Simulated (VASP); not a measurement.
# NiO2 (P-3m1) in VASP: relaxation of shape and atoms at fixed volume with r2SCAN

Aim: the relaxation of shape and atoms at fixed volume of NiO2 with r2SCAN.

All numbers are computed with VASP 6.6.1; they aren't measurements. Logs are shortened: lines on timing, memory, paths and dates and some standing lists are left out, and cuts for length are marked.

## (1) The cell of the first run

The structure is trigonal, space group P-3m1 (No. 164). The conventional cell has a = 2.804 Å, b = 2.804 Å, c = 4.788 Å, α = 90.00°, β = 90.00°, γ = 120.00°. Ni (site symmetry -3m) has 6 O at 1.88 Å within 2.5 Å. Within 2.5 Å of O (site symmetry 3m) lie 3 Ni at 1.88 Å and 3 O at 2.49 Å.

## (2) Relaxation of shape and atoms at fixed volume, r2SCAN (10.87 Å³/atom)

File POSCAR:

```
NiO2
1.0
    2.8038530439      0.0000000000      0.0000000000
   -1.4019265220      2.4282079645      0.0000000000
    0.0000000000      0.0000000000      4.7876926157
Ni O
1 2
Direct
    0.0000000000      0.0000000000      0.5000000000
    0.6666666667      0.3333333333      0.6981843551
    0.3333333333      0.6666666667      0.3018156449
```

File INCAR.step1:

```
PREC     = Accurate       # precision mode
ENCUT    = 770            # plane-wave cutoff, eV
ISMEAR   = 0              # smearing method
SIGMA    = 0.02           # smearing width, eV
LREAL    = False          # projectors in reciprocal space
LASPH    = True           # aspherical terms in the spheres
NELM     = 120            # most SCF steps
GGA      = PE             # functional
ALGO     = Normal         # electronic algorithm
EDIFF    = 1E-5           # SCF threshold, eV
LWAVE    = True           # write WAVECAR
LCHARG   = False          # write CHGCAR
GGA_COMPAT= False        
IBRION   = 2              # ionic algorithm
ISIF     = 3              # what is computed and relaxed
EDIFFG   = -0.005         # ionic threshold
NELMIN   = 4            
NSW      = 100            # ionic steps
```

File INCAR.step2:

```
PREC     = Accurate       # precision mode
ENCUT    = 770            # plane-wave cutoff, eV
EDIFF    = 1E-7           # SCF threshold, eV
ISMEAR   = 0              # smearing method
SIGMA    = 0.02           # smearing width, eV
LREAL    = False          # projectors in reciprocal space
LASPH    = True           # aspherical terms in the spheres
NELM     = 120            # most SCF steps
ALGO     = Normal         # electronic algorithm
ISIF     = 4              # what is computed and relaxed
LWAVE    = False          # write WAVECAR
LCHARG   = False          # write CHGCAR
METAGGA  = R2SCAN         # meta-GGA
LMIXTAU  = True         
IBRION   = 2              # ionic algorithm
NSW      = 50             # ionic steps
EDIFFG   = -0.01          # ionic threshold
ISTART   = 1            
GGA_COMPAT= False        
NELMIN   = 4
```

File KPOINTS:

```
Automatic mesh
0
Gamma
  12 12 6
```

Potentials or basis: VASP PAW PBE potentials, release 64 (Ni_sv_GW, O).

On the command line:

```console
$ cat potpaw_PBE.64/Ni_sv_GW/POTCAR potpaw_PBE.64/O/POTCAR > POTCAR
$ cp INCAR.step1 INCAR
$ mpirun -np 1 vasp_std > vasp.out
$ cp INCAR.step2 INCAR
$ mpirun -np 1 vasp_std > vasp.out
```

OUTCAR:

```text
PREC = Accurate
   ENCUT = 770
   EDIFF = 1E-7
   ISMEAR = 0
   LREAL = False
   LASPH = True
   NELM = 120
   ISIF = 4
   METAGGA = R2SCAN
   IBRION = 2
   NSW = 50
   EDIFFG = -0.01
   ISTART = 1
   NELMIN = 4

 ion  position               nearest neighbor table
   1  0.000  0.000  0.500-   2 1.88   3 1.88   2 1.88   3 1.88   2 1.88   3 1.88
   2  0.667  0.333  0.698-   1 1.88   1 1.88   1 1.88
   3  0.333  0.667  0.302-   1 1.88   1 1.88   1 1.88

  LATTYP: Found a hexagonal cell.
 ALAT       =     2.8038530439
 C/A-ratio  =     1.7075404954

  Lattice vectors:

 A1 = (   2.8038530439,   0.0000000000,   0.0000000000)
 A2 = (  -1.4019265220,   2.4282079645,   0.0000000000)
 A3 = (   0.0000000000,   0.0000000000,   4.7876926157)

Analysis of symmetry for initial positions (statically):
=====================================================================
 Subroutine PRICEL returns:
 Original cell was already a primitive cell.

 Routine SETGRP: Setting up the symmetry group for a
 hexagonal supercell.

 Subroutine GETGRP returns: Found 12 space group operations
 (whereof 12 operations were pure point group operations)
 out of a pool of 24 trial point group operations.

The static configuration has the point symmetry D_3d.

Analysis of symmetry for dynamics (positions and initial velocities):
=====================================================================
 Subroutine PRICEL returns:
 Original cell was already a primitive cell.

 Routine SETGRP: Setting up the symmetry group for a
 hexagonal supercell.

 Subroutine GETGRP returns: Found 12 space group operations
 (whereof 12 operations were pure point group operations)
 out of a pool of 24 trial point group operations.

The dynamic configuration has the point symmetry D_3d.

 Subroutine INISYM returns: Found 12 space group operations
 (whereof 12 operations are pure point group operations),
 and found     1 'primitive' translations

----------------------------------------------------------------------------------------

                                     Primitive cell

  volume of cell :      32.5962

  direct lattice vectors                    reciprocal lattice vectors
     2.803853044  0.000000000  0.000000000     0.356652073  0.205913170  0.000000000
    -1.401926522  2.428207964  0.000000000     0.000000000  0.411826341  0.000000000
     0.000000000  0.000000000  4.787692616     0.000000000  0.000000000  0.208868881

  length of vectors
     2.803853044  2.803853044  4.787692616     0.411826341  0.411826341  0.208868881

  position of ions in fractional coordinates (direct lattice)
     0.000000000  0.000000000  0.500000000
     0.666666667  0.333333333  0.698184355
     0.333333333  0.666666667  0.301815645

  ion indices of the primitive-cell ions
   primitive index   ion index
                 1           1
                 2           2
                 3           3

----------------------------------------------------------------------------------------

 KPOINTS: Automatic mesh

Automatic generation of k-mesh.
 Grid dimensions read from file:
 generate k-points for:   12   12    6

 Generating k-lattice:

  Cartesian coordinates                     Fractional coordinates (reciprocal lattice)
     0.029721006  0.017159431  0.000000000     0.083333333 -0.000000000  0.000000000
     0.000000000  0.034318862  0.000000000     0.000000000  0.083333333  0.000000000
     0.000000000  0.000000000  0.034811480     0.000000000  0.000000000  0.166666667

  Length of vectors
     0.034318862  0.034318862  0.034811480

  Shift w.r.t. Gamma in fractional coordinates (k-lattice)
     0.000000000  0.000000000  0.000000000

 Subroutine IBZKPT returns following result:
 ===========================================

 Found    100 irreducible k-points:

 Following reciprocal coordinates:
            Coordinates               Weight
  0.000000  0.000000  0.000000      1.000000
  0.083333  0.000000  0.000000      6.000000
  0.166667 -0.000000  0.000000      6.000000
  0.250000  0.000000  0.000000      6.000000
  0.333333 -0.000000  0.000000      6.000000
  0.416667 -0.000000  0.000000      6.000000
[... 16 lines left out ...]
  0.166667 -0.000000  0.166667      6.000000
  0.000000  0.166667  0.166667      6.000000
 [... further k-points ...]
   k-points           NKPTS =    100   k-points in BZ     NKDIM =    100   number of bands    NBANDS=     19
   number of dos      NEDOS =    301   number of ions     NIONS =      3
   total plane-waves  NPLWV =  37632
   dimension x,y,z NGX =    28 NGY =   28 NGZ =   48
   dimension x,y,z NGXF=    56 NGYF=   56 NGZF=   96
   ions per type =               1   2
   NGX,Y,Z   is equivalent  to a cutoff of  16.60, 16.60, 16.67 a.u.
   NGXF,Y,Z  is equivalent  to a cutoff of  33.20, 33.20, 33.33 a.u.
 SYSTEM =  unknown system
   PREC   = accura    normal or accurate (medium, high low for compatibility)
   ISTART =      1    job   : 0-new  1-cont  2-samecut
   ICHARG =      0    charge: 1-file 2-atom 10-const
   ISPIN  =      1    spin polarized calculation?
   LNONCOLLINEAR =      F non collinear calculations
   LSORBIT =      F    spin-orbit coupling
   LASPH  =      T    aspherical Exc in radial PAW
   ENCUT  =  770.0 eV  56.59 Ry    7.52 a.u.   6.34  6.34 10.83*2*pi/ulx,y,z
   NELM   =    120;   NELMIN=  4; NELMDL=  0     # of ELM steps
   EDIFF  = 0.1E-06   stopping-criterion for ELM
   LREAL  =      F    real-space projection
   EDIFFG = -.1E-01   stopping-criterion for IOM
   NSW    =     50    number of steps for IOM
   IBRION =      2    ionic relax: 0-MD 1-quasi-New 2-CG
   NFREE  =      1    steps in history (QN), initial steepest desc. (CG)
   ISIF   =      4    stress and relaxation
   ISYM   =      2    0-nonsym 1-usesym 2-fastsym
   POTIM  = 0.5000    time-step for ionic-motion
   TEBEG  =    0.0;   TEEND  =   0.0 temperature during run
   PSTRESS=    0.0 pullay stress
   NELECT =      30.0000    total number of electrons
   NUPDOWN=      -1.0000    fix difference up-down
   EMIN   =  10.00;   EMAX   =-10.00  energy-range for DOS
   EFERMI =   0.00;   METHOD = LEGACY
   ISMEAR =     0;   SIGMA  =   0.02  broadening in eV -4-tet -1-fermi 0-gaus
   EFERMI_NEDOS =   21; number of points for ismear=-14 and -15
   IALGO  =     38    algorithm
   IMIX   =      4    mixing-type and parameters
     AMIX     =   0.40;   BMIX     =  1.00
     AMIX_MAG =   1.60;   BMIX_MAG =  1.00
  volume/ion in A,a.u.               =      10.87        73.32
  Fermi-wavevector in a.u.,A,eV,Ry     =   1.592427  3.009250 34.501964  2.535823
  Thomas-Fermi vector in A             =   2.690814
   LORBIT       =      0    0 simple, 1 ext, 2 COOP (PROOUT), +10 PAW based schemes
   METAGGA = R2SCAN    functional components
   LHFCALC =     F    Hartree Fock is set to
   AEXX    =    0.0000 exact exchange contribution
   IVDW    =     0    specifies the selected vdW correction
   LEPSILON=     F    determine dielectric tensor
   LRPA    =     F    only Hartree local field effects (RPA)
 conjugate gradient relaxation of ions
 non-spin polarized calculation
 Gauss-broadening in eV      SIGMA  =   0.02
  energy-cutoff  :      770.00
  volume of cell :       32.60
 maximum number of plane-waves:      1605
 NGX is ok and might be reduce to    28
   NGX = 13   NGY = 13   NGZ = 21

--------------------------------------- Ionic step        1  -------------------------------------------

 number of electron      30.0000004 magnetization

 Free energy of the ion-electron system (eV)
  ---------------------------------------------------
  ext. energy  EPLUGINS =         0.00000000
  ---------------------------------------------------
  free energy    TOTEN  =       -27.55655381 eV

  energy without entropy =      -27.55655381  energy(sigma->0) =      -27.55655381

------------------------ aborting loop because EDIFF is reached ----------------------------------------

  FORCE on cell =-STRESS in cart. coord.  units (eV):
  Direction    XX          YY          ZZ          XY          YZ          ZX
  --------------------------------------------------------------------------------------
  -------------------------------------------------------------------------------------
  Total       -1.1892686     -1.1892686     -0.8664479      0.0000000      0.0000000      0.0000000
  in kB      -58.4551981    -58.4551981    -42.5878420      0.0000000      0.0000000      0.0000000
  external PRESSURE =     -53.1660794 kB  Pullay stress =       0.0000000 kB
[... 133 lines left out ...]
  energy  without entropy=      -27.5665609478  energy(sigma->0) =      -27.56656095

--------------------------------------- Ionic step        5  -------------------------------------------

 number of electron      30.0000004 magnetization

 Free energy of the ion-electron system (eV)
  ---------------------------------------------------
  ext. energy  EPLUGINS =         0.00000000
  ---------------------------------------------------
  free energy    TOTEN  =       -27.56697025 eV

  energy without entropy =      -27.56697025  energy(sigma->0) =      -27.56697025

 E-fermi :   1.4722     XC(G=0): -11.3746

 val. band max:        1.1194369934   @ k =   0.0833   0.0833   0.5000
 cond. band min:       2.6400969624   @ k =   0.2500   0.0000   0.3333
 fundamental gap:      1.5206599690
 Fermi energy:         1.4721581955

 k-point     1 :       0.0000    0.0000    0.0000
  band No.  band energies     occupation
      1    -106.6883      2.00000
      2     -65.6412      2.00000
      3     -65.6412      2.00000
      4     -65.3908      2.00000
      5     -19.3424      2.00000
      6     -16.9153      2.00000
[... 11 lines left out ...]
     18       9.7083      0.00000
     19      13.3882      0.00000
[... 489 lines left out ...]
      3     -65.6444      2.00000
      4     -65.3888      2.00000
      5     -18.9728      2.00000
      6     -16.9628      2.00000
[... 11 lines left out ...]
     18      11.0581      0.00000
     19      14.4366      0.00000

 [... further k-points ...]

------------------------ aborting loop because EDIFF is reached ----------------------------------------

  FORCE on cell =-STRESS in cart. coord.  units (eV):
  Direction    XX          YY          ZZ          XY          YZ          ZX
  --------------------------------------------------------------------------------------
  -------------------------------------------------------------------------------------
  Total       -0.2466745     -0.2466745     -0.2147734      0.0000000     -0.0000000      0.0000000
  in kB      -12.1245996    -12.1245996    -10.5565912      0.0000000     -0.0000000      0.0000000
  external PRESSURE =     -11.6019301 kB  Pullay stress =       0.0000000 kB
[... 18 lines left out ...]
  FREE ENERGIE OF THE ION-ELECTRON SYSTEM (eV)
  ---------------------------------------------------
  free  energy   TOTEN  =       -27.5669702465 eV

  energy  without entropy=      -27.5669702465  energy(sigma->0) =      -27.56697025

 reached required accuracy - stopping structural energy minimisation
```

Wall time 33 min (1 thread of Intel Xeon 6975P-C (Granite Rapids), shared host); peak memory 0.31 GiB.

Results:

```yaml
Free_energy: -27.5670 eV
Energy_gained_by_relaxing: 3.5 meV/atom
Ionic_steps: 5
Pressure_after_relaxing: -1.2 GPa
Band_gap_on_the_k_mesh: 1.52 eV (least direct gap 1.74 eV)
```

Step by step:
```tsv
step	energy change (eV)	largest force (eV/Å)	pressure (GPa)	volume (Å³)
1	0.0000	0.3500	-5.32	32.60
2	-0.0080	0.0377	-2.69	32.60
3	-0.0084	0.0364	-2.08	32.60
4	-0.0100	0.0136	-1.55	32.60
5	-0.0104	0.0019	-1.16	32.60
```

Final structure:
```
Ni O
1.0
     2.78559    0.00000    0.00000
    -1.39280    2.41239    0.00000
     0.00000    0.00000    4.85067
Ni O
1 2
Direct
  0.00000 0.00000 0.50000
  0.66667 0.33333 0.69361
  0.33333 0.66667 0.30639
```

Levels at points of the mesh, in eV from the valence-band top:
```tsv
k point	band 12	band 13	band 14	band 15	band 16	band 17	band 18	band 19
(0.00, 0.00, 0.00)	-0.84	-0.84	-0.69	-0.39	2.79	2.79	8.59	12.27
(0.50, 0.00, 0.00)	-1.96	-1.84	-1.72	-1.05	2.09	2.72	13.67	14.46
(0.00, 0.00, 0.50)	-1.64	-0.86	-0.86	-0.12	2.81	2.81	10.66	10.88
(0.50, 0.00, 0.50)	-1.96	-1.74	-1.44	-1.14	2.10	2.67	12.86	14.00
```

Caveat: the PAW data sets were made with another functional, which shifts forces and pressure a little; the run has no spin polarisation.
